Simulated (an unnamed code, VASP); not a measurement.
**One calculation of Al, two programs**

```xyz
1
Lattice="0.0000 2.0078 2.0078 2.0078 0.0000 2.0078 2.0078 2.0078 0.0000" Properties=species:S:1:pos:R:3 pbc="T T T"
Al    0.0000    0.0000    0.0000
```

Alike in both runs: task relaxation of cell and atoms; functional PBEsol; k mesh 20 × 20 × 20; occupations fermi-dirac, width 0.15 eV; no spin polarisation.

|  | VASP | unnamed code |
| --- | --- | --- |
| version | VASP 6.6.1 | unnamed code |
| potentials or method | VASP PAW PBE potentials, release 64 (Al) | scalar-relativistic, plane waves, PAW |
| plane-wave cutoff (eV) | 600 | 420 |
| valence electrons in the cell | 3 | 3 |

|  | VASP | unnamed code | unnamed code less VASP |
| --- | --- | --- | --- |
| gap on the k mesh at the Fermi level, each at its own relaxed structure (eV) | none | none | - |
| relaxed volume (Å³/atom) | 16.21 | 16.20 | -0.013 |
| relaxed length of the cell vector where the two differ most in proportion (Å) | 2.841 | 2.840 | -0.0008 |

VASP's potentials were made for PBE, not for PBEsol. A gap of «none» marks a metal or a gap that the smearing closes.

Run times:

- unnamed code: 7.2 s of wall time on 1 thread of an Intel Xeon Platinum 8175M (Skylake/Cascade Lake), started by `dft run input.yaml --threads 1 --pin off --max-ram 3072MiB --backend cpu --events-out ev --progress --plain --runs-dir out`.

Each run was timed once on a host shared with other jobs, which can slow it. The unnamed code's time covers its whole relaxation, of 3 steps. The unnamed code was a development build. These times show the scale of the cost.
